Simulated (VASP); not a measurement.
Set up this calculation in VASP 6.6.1, as the native input.

```
Task                   : single point
Functional             : PBEsol
Potentials or basis    : VASP PAW PBE potentials, release 64 (Th, H)
Cutoff                 : 500 eV
k mesh                 : 6 × 6 × 6
Occupations            : gaussian, width 0.05 eV
Spin                   : no spin polarisation
Dipole correction      : no
Further INCAR settings : ALGO = Normal; EDIFF = 1e-06; NBANDS = 14
```

The structure of ThH lies in POSCAR:

```
ThH
1.0
    0.0000000000      2.6850958217      2.6850958217
    2.6850958217      0.0000000000      2.6850958217
    2.6850958217      2.6850958217      0.0000000000
Th H
1 1
Direct
    0.5000000000      0.5000000000      0.5000000000
    0.0000000000      0.0000000000      0.0000000000
```

One way to write it, as run:

INCAR

```
SYSTEM = ThH
PREC     = Accurate       ! precision mode
ENCUT    = 500            ! plane-wave cutoff, eV
EDIFF    = 1E-6           ! SCF threshold, eV
ISMEAR   = 0              ! smearing method
SIGMA    = 0.05           ! smearing width, eV
LREAL    = .FALSE.        ! projectors in reciprocal space
LASPH    = .TRUE.         ! aspherical terms in the spheres
NELM     = 200            ! most SCF steps
ALGO     = Normal         ! electronic algorithm
ISIF     = 2              ! what is computed and relaxed
LWAVE    = .FALSE.        ! write WAVECAR
LCHARG   = .FALSE.        ! write CHGCAR
GGA      = PS             ! functional
NBANDS   = 14             ! bands
GGA_COMPAT= .FALSE.      
LMAXMIX  = 6              ! l up to which the mixer works
```

KPOINTS

```
regular mesh
0
G
  6 6 6
  0 0 0
```

Potentials or basis: VASP PAW PBE potentials, release 64 (Th, H).

The run is started by

```console
$ cat potpaw_PBE.64/Th/POTCAR potpaw_PBE.64/H/POTCAR > POTCAR
$ mpirun -np 1 vasp_std > vasp.out
```

Results of the run:

| Quantity | Value |
| --- | --- |
| Pressure | -9.8 GPa |
| Band gap on the k mesh | zero (an odd number of electrons rules out a gap without spin polarisation) |

Caveat: the cell stands under tension; the PAW data sets were made with another functional, which shifts forces and pressure a little; spin-orbit coupling is left out, which moves the levels of the heavy elements; an odd number of electrons without spin polarisation forces a metal; a magnetic or distorted state may lie lower.

Wall time 9 s on 1 thread of AMD EPYC 7R13 Processor (Zen 3) (shared host), peak memory 0.14 GiB.
